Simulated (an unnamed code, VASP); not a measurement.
**One calculation of Ag, two programs**

```
Ag
1.0
     0.00000    2.07411    2.07411
     2.07411    0.00000    2.07411
     2.07411    2.07411    0.00000
Ag
1
Direct
  0.00000 0.00000 0.00000
```

Alike in both runs: functional PBE; k mesh 16 × 16 × 16; occupations gaussian, width 0.1 eV; no spin polarisation.

The unnamed code relaxed the structure, and its values are those at the end. VASP's run is a single point on that final structure, the one shown.

```csv
,VASP,unnamed code
version,VASP 6.6.1,unnamed code
potentials or method,"VASP PAW PBE potentials, release 64 (Ag)","scalar-relativistic, plane waves, PAW"
plane-wave cutoff (eV),500,420
valence electrons in the cell,11,19
```

|  | VASP | unnamed code | unnamed code less VASP |
| --- | --- | --- | --- |
| gap on the k mesh at the Fermi level (eV) | none | none | - |
| pressure (GPa) | -0.1 | 0.0 | +0.07 |

A gap of «none» marks a metal or a gap that the smearing closes. The functional is the same, so the differences come from potentials, cutoffs and numerics. VASP's potentials hold 11 valence electrons a cell and the unnamed code's 19, so a difference there can come from the potentials and not from the codes.

How long it took:

- unnamed code: 11 s of wall time on 1 thread of an Intel Xeon Platinum 8488C (Sapphire Rapids), started by `dft run input.yaml --threads 1 --pin off --max-ram 2560MiB --backend cpu --events-out ev --progress --plain --runs-dir out`.

Each run was timed once on a shared host, so it is rough. The unnamed code's time covers its whole relaxation, of 5 steps. The unnamed code was a development build.
